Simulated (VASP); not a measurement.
Write the native input for VASP 6.6.1 that does the following.

| Property | Result |
| --- | --- |
| Task | single point |
| Functional | r2SCAN |
| Potentials or basis | VASP PAW PBE potentials, release 64 (Al, P) |
| Cutoff | 550 eV |
| k mesh | 6 × 6 × 6 |
| Occupations | tetrahedron |
| Spin | no spin polarisation |
| Dipole correction | no |
| Further INCAR settings | ALGO = Normal; EDIFF = 1e-06; NBANDS = 11 |

AlP:

```
Al P
1.0
     0.00000    2.73926    2.73926
     2.73926    0.00000    2.73926
     2.73926    2.73926    0.00000
Al P
1 1
Cartesian
  0.0000 0.0000 0.0000
  1.3696 1.3696 1.3696
```

One way to write it, as run:

POSCAR

```
AlP
1.0
    0.0000000000      2.7392572093      2.7392572093
    2.7392572093      0.0000000000      2.7392572093
    2.7392572093      2.7392572093      0.0000000000
Al P
1 1
Direct
    0.0000000000      0.0000000000      0.0000000000
    0.2500000000      0.2500000000      0.2500000000
```

INCAR.step1

```
SYSTEM = AlP
ALGO = Normal
EDIFF = 1E-5
ENCUT = 550
GGA = PE
GGA_COMPAT = .FALSE.
ISMEAR = -5
LASPH = .TRUE.
LCHARG = .FALSE.
LREAL = .FALSE.
LWAVE = .TRUE.
NBANDS = 11
NELM = 120
PREC = Accurate
SIGMA = 0.1
```

INCAR.step2

```
SYSTEM = AlP
ALGO = Normal
EDIFF = 1E-6
ENCUT = 550
GGA_COMPAT = .FALSE.
ISIF = 2
ISMEAR = -5
ISTART = 1
LASPH = .TRUE.
LCHARG = .TRUE.
LELF = .TRUE.
LMIXTAU = .TRUE.
LREAL = .FALSE.
LVHAR = .TRUE.
LWAVE = .FALSE.
METAGGA = R2SCAN
NBANDS = 11
NELM = 120
PREC = Accurate
SIGMA = 0.1
```

KPOINTS

```
k-points
0
G
  6 6 6
  0 0 0
```

Potentials or basis: VASP PAW PBE potentials, release 64 (Al, P).

The run is started by

```bash
$ cat potpaw_PBE.64/Al/POTCAR potpaw_PBE.64/P/POTCAR > POTCAR
$ cp INCAR.step1 INCAR
$ mpirun -np 1 vasp_std > vasp.out
$ cp INCAR.step2 INCAR
$ mpirun -np 1 vasp_std > vasp.out
```

Results of the run:

* Pressure: -0.3 GPa
* Band gap on the k mesh: 1.93 eV (least direct gap 3.91 eV)

Caveat: the PAW data sets were made with another functional, which shifts forces and pressure a little.

Wall time 40 s on 1 thread of Intel(R) Xeon(R) Platinum 8259CL CPU @ 2.50GHz (Skylake/Cascade Lake), with other jobs on the host, peak memory 0.16 GiB.
